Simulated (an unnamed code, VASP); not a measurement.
Two plane-wave programs on BPd4

File INCAR:

```
ALGO = Fast
EDIFF = 1E-6
EDIFFG = -0.01
ENCUT = 600
GGA = PE
IBRION = 2
ISIF = 3
ISMEAR = 0
LASPH = T
LCHARG = F
LREAL = F
LWAVE = F
NELM = 80
NSW = 100
PREC = Accurate
SIGMA = 0.1
```

KPOINTS

```
k-points
0
Gamma
  12 12 10
```

POSCAR

```
BPd4
1.0
    5.0353723724      0.0000000000      0.0000000000
   -2.5176861862      4.3607603920      0.0000000000
    0.0000000000      0.0000000000      3.9398311231
B Pd
1 4
Direct
    0.0000000000      0.0000000000      0.0000000000
    0.0000000000      0.0000000000      0.5000000000
    0.5000000000      0.0000000000      0.0000000000
    0.0000000000      0.5000000000      0.0000000000
    0.5000000000      0.5000000000      0.0000000000
```

Input for the unnamed code:

```yaml
crystal:
  lattice:
    - [5.0353723724, 0.0, 0.0]
    - [-2.5176861862, 4.360760392, 0.0]
    - [0.0, 0.0, 3.9398311231]
  atoms:
    - { symbol: B, position: [0.0, 0.0, 0.0] }
    - { symbol: Pd, position: [0.0, 0.0, 0.5] }
    - { symbol: Pd, position: [0.5, 0.0, 0.0] }
    - { symbol: Pd, position: [0.0, 0.5, 0.0] }
    - { symbol: Pd, position: [0.5, 0.5, 0.0] }
basis:
  ecutwfc: 420
kpoints:
  mp_grid: { grid: [12, 12, 10] }
hamiltonian:
  xc: pbe
scf:
  occupations: { method: gaussian, width: 0.1 }
output:
  forces: true
  stress: true
  eigenvalues: true
relax:
  adjacent_minimum: "off"
  f_tol: 0.01
  max_steps: 80
  cell: { stress_tol: 0.05 }
```

Alike in both runs: task relaxation of cell and atoms; functional PBE; k mesh 12 × 12 × 10; occupations gaussian, width 0.1 eV; no spin polarisation.

|  | VASP | unnamed code |
| --- | --- | --- |
| version | VASP 6.6.1 | unnamed code |
| potentials or method | VASP PAW PBE potentials, release 64 (B, Pd) | scalar-relativistic, plane waves, PAW |
| plane-wave cutoff (eV) | 600 | 420 |
| valence electrons in the cell | 43 | 75 |

VASP gave:

- gap on the k mesh at the Fermi level, each at its own relaxed structure (eV): none
- relaxed volume (Å³/atom): 17.29
- relaxed length of the cell vector where the two differ most in proportion (Å): 3.943

Which values does the unnamed code return?

gap on the k mesh at the Fermi level, each at its own relaxed structure (eV): none; relaxed volume (Å³/atom): 17.31; relaxed length of the cell vector where the two differ most in proportion (Å): 3.938.

A gap of «none» marks a metal or a gap that the smearing closes. VASP's potentials hold 43 valence electrons a cell and the unnamed code's 75, so a difference there can come from the potentials and not from the codes.

Cost of the runs:

- unnamed code: 75 s of wall time on 1 thread of an Arm Neoverse V2, started by `dft run input.yaml --threads 1 --pin off --max-ram 2560MiB --backend cpu --events-out ev --progress --plain --runs-dir out`.

Each run was timed once on a shared host, so it is rough. The unnamed code's time covers its whole relaxation, of 4 steps. The unnamed code was a development build.
